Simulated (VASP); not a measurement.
Write the native input for VASP 6.6.1 that does the following.

- Task: single point
- Functional: PBE
- Potentials or basis: VASP PAW PBE potentials, release 64 (Mn_pv)
- Cutoff: 520 eV
- k mesh: 8 × 8 × 12
- Occupations: fermi-dirac, width 0.1 eV
- Spin: no spin polarisation
- Dipole correction: no
- k mesh for the DOS: 12 × 12 × 18
- Occupations for the DOS: tetrahedron
- Further INCAR settings: ALGO = Normal; EDIFF = 1e-07

Mn:

```xyz
4
Lattice="4.0244 0.0000 0.0000 0.0000 4.0244 0.0000 0.0000 0.0000 2.7843" Properties=species:S:1:pos:R:3 pbc="T T T"
Mn    0.0000    0.0000    0.0000
Mn    2.0122    2.0122    0.0000
Mn    0.0000    2.0122    1.7402
Mn    2.0122    0.0000    1.0441
```

The input as run:

POSCAR

```
Mn
1.0
    4.0244010000      0.0000000000      0.0000000000
    0.0000000000      4.0244010000      0.0000000000
    0.0000000000      0.0000000000      2.7842910000
Mn
4
Direct
    0.0000000000      0.0000000000      0.0000000000
    0.5000000000      0.5000000000      0.0000000000
    0.0000000000      0.5000000000      0.6250000000
    0.5000000000      0.0000000000      0.3750000000
```

INCAR.step1

```
PREC = Accurate
ENCUT = 520
EDIFF = 1E-7
ISMEAR = -1
SIGMA = 0.1
LREAL = False
LASPH = True
NELM = 80
ALGO = Normal
ISIF = 2
LWAVE = False
LCHARG = True
LMAXMIX = 4
GGA = PE
NBANDS = 34
```

KPOINTS.step1

```
regular mesh
0
Gamma
  8 8 12
```

INCAR.step2

```
PREC = Accurate
ENCUT = 520
EDIFF = 1E-7
ISMEAR = -5
SIGMA = 0.1
LREAL = False
LASPH = True
NELM = 80
ALGO = Normal
ISIF = 2
LWAVE = False
LCHARG = False
LMAXMIX = 4
GGA = PE
LORBIT = 11
NEDOS = 1001
ICHARG = 11
```

KPOINTS.step2

```
regular mesh
0
Gamma
  12 12 18
```

Potentials or basis: VASP PAW PBE potentials, release 64 (Mn_pv).

Command:

```sh
$ cat potpaw_PBE.64/Mn_pv/POTCAR > POTCAR
$ cp INCAR.step1 INCAR
$ cp KPOINTS.step1 KPOINTS
$ mpirun -np 1 vasp_std > vasp.out
$ cp INCAR.step2 INCAR
$ cp KPOINTS.step2 KPOINTS
$ mpirun -np 1 vasp_std > vasp.out
```

Results of the run:

```yaml
Valence_electrons_inside_the_program's_atomic_spheres: Mn 11.96, 11.97 (each value once)
```

Caveat: the run has no spin polarisation.

Run time: 9.5 min on 1 thread of Intel Xeon 8259CL (shared host), peak memory 0.37 GiB.
